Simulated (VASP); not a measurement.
# SiSbS3 (Pm-3m) in VASP: a series of runs, part 2 of 2

VASP 6.6.1. Earlier steps stand in the parts before.

**6. Relaxation of cell and atoms, PBE**

This run uses another cell than the first one, of 19.61 Å³/atom.

File INCAR:

```
PREC     = Accurate       # precision mode
ENCUT    = 500            # plane-wave cutoff, eV
EDIFF    = 1E-7           # SCF threshold, eV
ISMEAR   = 0              # smearing method
SIGMA    = 0.2            # smearing width, eV
LREAL    = False          # projectors in reciprocal space
LASPH    = True           # aspherical terms in the spheres
NELM     = 120            # most SCF steps
ALGO     = Normal         # electronic algorithm
ISIF     = 3              # what is computed and relaxed
LWAVE    = False          # write WAVECAR
LCHARG   = False          # write CHGCAR
GGA      = PE             # functional
IBRION   = 2              # ionic algorithm
NSW      = 36             # ionic steps
EDIFFG   = -0.08          # ionic threshold
GGA_COMPAT= False        
NELMIN   = 4
```

File KPOINTS:

```
regular mesh
0
Gamma
  4 4 4
```

File POSCAR:

```
SiSbS3
1.0
    4.6112336200      0.0000000000      0.0000000000
    0.0000000000      4.6112336200      0.0000000000
    0.0000000000      0.0000000000      4.6112336200
Si Sb S
1 1 3
Direct
    0.0000000000      0.0000000000      0.0000000000
    0.5000000000      0.5000000000      0.5000000000
    0.5000000000      0.0000000000      0.0000000000
    0.0000000000      0.5000000000      0.0000000000
    0.0000000000      0.0000000000      0.5000000000
```

Potentials or basis: VASP PAW PBE potentials, release 64 (Si, Sb, S).

Started as:

```bash
$ cat potpaw_PBE.64/Si/POTCAR potpaw_PBE.64/Sb/POTCAR potpaw_PBE.64/S/POTCAR > POTCAR
$ mpirun -np 1 vasp_std > vasp.out
```

OUTCAR:

```text
PREC = Accurate
   ENCUT = 500
   EDIFF = 1E-7
   ISMEAR = 0
   LREAL = False
   LASPH = True
   NELM = 120
   ISIF = 3
   GGA = PE
   IBRION = 2
   NSW = 36
   EDIFFG = -0.08
   NELMIN = 4

 ion  position               nearest neighbor table
   1  0.000  0.000  0.000-   3 2.31   4 2.31   5 2.31   5 2.31   4 2.31   3 2.31
   2  0.500  0.500  0.500-   3 3.26   4 3.26   5 3.26   3 3.26   4 3.26   3 3.26   5 3.26   3 3.26
                             4 3.26   5 3.26   4 3.26   5 3.26
   3  0.500  0.000  0.000-   1 2.31   1 2.31   2 3.26   2 3.26   2 3.26   2 3.26
   4  0.000  0.500  0.000-   1 2.31   1 2.31   2 3.26   2 3.26   2 3.26   2 3.26
   5  0.000  0.000  0.500-   1 2.31   1 2.31   2 3.26   2 3.26   2 3.26   2 3.26

  LATTYP: Found a simple cubic cell.
 ALAT       =     4.6112336200

  Lattice vectors:

 A1 = (   4.6112336200,   0.0000000000,   0.0000000000)
 A2 = (   0.0000000000,   4.6112336200,   0.0000000000)
 A3 = (   0.0000000000,   0.0000000000,   4.6112336200)

Analysis of symmetry for initial positions (statically):
=====================================================================
 Subroutine PRICEL returns:
 Original cell was already a primitive cell.

 Routine SETGRP: Setting up the symmetry group for a
 simple cubic supercell.

 Subroutine GETGRP returns: Found 48 space group operations
 (whereof 48 operations were pure point group operations)
 out of a pool of 48 trial point group operations.

The static configuration has the point symmetry O_h .

Analysis of symmetry for dynamics (positions and initial velocities):
=====================================================================
 Subroutine PRICEL returns:
 Original cell was already a primitive cell.

 Routine SETGRP: Setting up the symmetry group for a
 simple cubic supercell.

 Subroutine GETGRP returns: Found 48 space group operations
 (whereof 48 operations were pure point group operations)
 out of a pool of 48 trial point group operations.

The dynamic configuration has the point symmetry O_h .

[... 97 lines left out ...]
   POTIM  = 0.5000    time-step for ionic-motion
   TEBEG  =    0.0;   TEEND  =   0.0 temperature during run
   PSTRESS=    0.0 pullay stress
   NELECT =      27.0000    total number of electrons
   NUPDOWN=      -1.0000    fix difference up-down
   EMIN   =  10.00;   EMAX   =-10.00  energy-range for DOS
   EFERMI =   0.00;   METHOD = LEGACY
   ISMEAR =     0;   SIGMA  =   0.20  broadening in eV -4-tet -1-fermi 0-gaus
   EFERMI_NEDOS =   21; number of points for ismear=-14 and -15
   IALGO  =     38    algorithm
   IMIX   =      4    mixing-type and parameters
     AMIX     =   0.40;   BMIX     =  1.00
     AMIX_MAG =   1.60;   BMIX_MAG =  1.00
  volume/ion in A,a.u.               =      19.61       132.34
  Fermi-wavevector in a.u.,A,eV,Ry     =   1.065072  2.012694 15.434154  1.134378
  Thomas-Fermi vector in A             =   2.200611
   LORBIT       =      0    0 simple, 1 ext, 2 COOP (PROOUT), +10 PAW based schemes
   GGA     = PE    functional components
   LHFCALC =     F    Hartree Fock is set to
   AEXX    =    0.0000 exact exchange contribution
   IVDW    =     0    specifies the selected vdW correction
   LEPSILON=     F    determine dielectric tensor
   LRPA    =     F    only Hartree local field effects (RPA)
 conjugate gradient relaxation of ions
 non-spin polarized calculation
 Gauss-broadening in eV      SIGMA  =   0.20
  energy-cutoff  :      500.00
  volume of cell :       98.05
 maximum number of plane-waves:      2517
 NGX is ok and might be reduce to    36
   NGX = 17   NGY = 17   NGZ = 17

--------------------------------------- Ionic step        1  -------------------------------------------

 number of electron      26.9999992 magnetization

 Free energy of the ion-electron system (eV)
  ---------------------------------------------------
  ext. energy  EPLUGINS =         0.00000000
  ---------------------------------------------------
  free energy    TOTEN  =       -21.36097921 eV

  energy without entropy =      -21.31343353  energy(sigma->0) =      -21.33720637

------------------------ aborting loop because EDIFF is reached ----------------------------------------

  FORCE on cell =-STRESS in cart. coord.  units (eV):
  Direction    XX          YY          ZZ          XY          YZ          ZX
  --------------------------------------------------------------------------------------
  -------------------------------------------------------------------------------------
  Total       -1.1059630     -1.1059630     -1.1059630      0.0000000     -0.0000000      0.0000000
  in kB      -18.0717336    -18.0717336    -18.0717336      0.0000000     -0.0000000      0.0000000
  external PRESSURE =     -18.0717336 kB  Pullay stress =       0.0000000 kB
[... 65 lines left out ...]
--------------------------------------- Ionic step        3  -------------------------------------------

 number of electron      26.9999993 magnetization

 Free energy of the ion-electron system (eV)
  ---------------------------------------------------
  ext. energy  EPLUGINS =         0.00000000
  ---------------------------------------------------
  free energy    TOTEN  =       -21.37412624 eV

  energy without entropy =      -21.32461556  energy(sigma->0) =      -21.34937090

 E-fermi :   7.2105     XC(G=0): -10.3528

 val. band max:        6.9665030985   @ k =   0.2500   0.0000   0.0000
 cond. band min:       7.2115733731   @ k =   0.5000   0.5000   0.0000
 fundamental gap:      0.2450702746
 Fermi energy:         7.2104670362

 k-point     1 :       0.0000    0.0000    0.0000
  band No.  band energies     occupation
      1      -8.5000      2.00000
      2      -4.8076      2.00000
      3      -4.8076      2.00000
      4      -1.6231      2.00000
      5       0.1962      2.00000
      6       0.1962      2.00000
[... 221 lines left out ...]
  FREE ENERGIE OF THE ION-ELECTRON SYSTEM (eV)
  ---------------------------------------------------
  free  energy   TOTEN  =       -21.3741262357 eV

  energy  without entropy=      -21.3246155649  energy(sigma->0) =      -21.34937090

 reached required accuracy - stopping structural energy minimisation
```

Run time: 41 s. Hardware: 1 thread of Intel Xeon 8481C, shared host; peak memory 0.22 GiB.

Results:

| Property | Result |
| --- | --- |
| Free energy | -21.3741 eV |
| Relaxed volume | 19.15 Å³/atom |
| Relaxed cell | a = 4.575 Å, b = 4.575 Å, c = 4.575 Å, α = 90.00°, β = 90.00°, γ = 90.00° |
| Space group after relaxing (to 0.1 Å) | Pm-3m (No. 221) |
| Energy gained by relaxing | 2.6 meV/atom |
| Ionic steps | 3 |
| Pressure after relaxing | 0.0 GPa |
| Band gap on the k mesh | zero (an odd number of electrons rules out a gap without spin polarisation) |

Step by step:
| step | energy change (eV) | largest force (eV/Å) | pressure (GPa) | volume (Å³) |
| --- | --- | --- | --- | --- |
| 1 | 0.0000 | 0.0000 | -1.81 | 98.05 |
| 2 | -0.0114 | 0.0000 | 0.71 | 94.95 |
| 3 | -0.0131 | 0.0000 | 0.01 | 95.77 |

Final structure:
```yaml
crystal:
  lattice:
    - [4.57513, 0.00000, 0.00000]
    - [0.00000, 4.57513, 0.00000]
    - [0.00000, 0.00000, 4.57513]
  atoms:
    - { symbol: Si, position: [0.00000, 0.00000, 0.00000] }
    - { symbol: Sb, position: [0.50000, 0.50000, 0.50000] }
    - { symbol: S, position: [0.50000, 0.00000, 0.00000] }
    - { symbol: S, position: [0.00000, 0.50000, 0.00000] }
    - { symbol: S, position: [0.00000, 0.00000, 0.50000] }
```

Caveat: spin-orbit coupling is left out, which moves the levels of the heavy elements; an odd number of electrons without spin polarisation forces a metal; a magnetic or distorted state may lie lower.

**7. The runs side by side**

```csv
task,cell,k mesh,gap on the mesh (eV),pressure (GPa),relaxed volume (Å³/atom)
relaxation of cell and atoms,"relaxed from a = 5.105 Å, 5 atoms, atomic positions A",3 × 3 × 3,none,-0.1,25.40
single point,"a = 5.041 Å, 5 atoms, atomic positions A",3 × 3 × 3,none,-0.4,-
relaxation of cell and atoms,"relaxed from a = 4.997 Å, 5 atoms, atomic positions A",3 × 3 × 3,none,0.0,25.37
single point,"a = 4.997 Å, 5 atoms, atomic positions A",3 × 3 × 3,none,0.7,-
relaxation of cell and atoms,"relaxed from a = 4.611 Å, 5 atoms, atomic positions B",4 × 4 × 4,none,0.0,19.15
```

Alike in all rows: level PBE; potentials or basis VASP PAW PBE potentials, release 64 (Si, Sb, S); no spin polarisation; cutoff (eV) 500; smearing gaussian 0.2 eV.

Caveats: some runs use coarse meshes; spin-orbit coupling is left out, which moves the levels of the heavy elements; an odd number of electrons without spin polarisation forces a metal; a magnetic or distorted state may lie lower.

Total energies depend on the potentials used, so only differences within one code and one set of settings carry meaning.

The gap in the log of VASP goes by the Fermi energy; the results here count the filled bands.